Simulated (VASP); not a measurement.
Input of a VASP 6.6.1 run:

INCAR

```
SYSTEM = MoS2
ALGO     = Normal         ! electronic algorithm
DIPOL    = 0.5 0.5 0.401
EDIFF    = 1E-6           ! SCF threshold, eV
ENCUT    = 400            ! plane-wave cutoff, eV
GGA      = PS             ! functional
GGA_COMPAT= .FALSE.      
IDIPOL   = 3            
ISIF     = 2              ! what is computed and relaxed
ISMEAR   = 0              ! smearing method
IVDW     = 12             ! dispersion correction
LASPH    = .TRUE.         ! aspherical terms in the spheres
LCHARG   = .FALSE.        ! write CHGCAR
LDIPOL   = .TRUE.       
LREAL    = .FALSE.        ! projectors in reciprocal space
LWAVE    = .FALSE.        ! write WAVECAR
NBANDS   = 35             ! bands
NELM     = 120            ! most SCF steps
NELMDL   = -8           
PREC     = Accurate       ! precision mode
SIGMA    = 0.05           ! smearing width, eV
```

File KPOINTS:

```
k-points
0
G
  9 9 1
  0 0 0
```

File POSCAR:

```
MoS2
1.0
    3.1540350539      0.0000000000      0.0000000000
   -1.5770175269      2.7314744811      0.0000000000
    0.0000000000      0.0000000000     23.7698275840
Mo S
2 4
Direct
    0.0000000000      0.0000000000      0.2552587676
    0.0000000000      0.0000000000      0.5465908679
    0.3333333333      0.6666666667      0.3212019004
    0.3333333333      0.6666666667      0.1893156349
    0.3333333333      0.6666666667      0.6125340006
    0.3333333333      0.6666666667      0.4806477351
```

Potentials or basis: VASP PAW PBE potentials, release 64 (Mo_sv, S).

Run with:

```console
$ cat potpaw_PBE.64/Mo_sv/POTCAR potpaw_PBE.64/S/POTCAR > POTCAR
$ mpirun -np 1 vasp_std > vasp.out
```

Task: Predict the band gap on the k mesh.

Result: 1.64 eV, indirect (least direct gap 1.77 eV).

Task: Estimate the dispersion energy per atom.

Result: -0.284 eV.

Task: What does it give for the largest force?

Result: 0.318 eV/Å.

Forces on the atoms (eV/Å):
```
Mo   0.000  0.000  0.048
Mo   0.000  0.000 -0.048
S    0.000  0.000 -0.253
S    0.000  0.000  0.318
S    0.000  0.000 -0.318
S    0.000  0.000  0.253
```

Caveat: the PAW data sets were made with another functional, which shifts forces and pressure a little.

Cost: the PBEsol+D3(BJ) single point behind this (6 atoms in its input) took 2.5 min of wall time on one MPI rank of AMD EPYC 9R45 (Zen 5). The host was shared, so the time is rough.
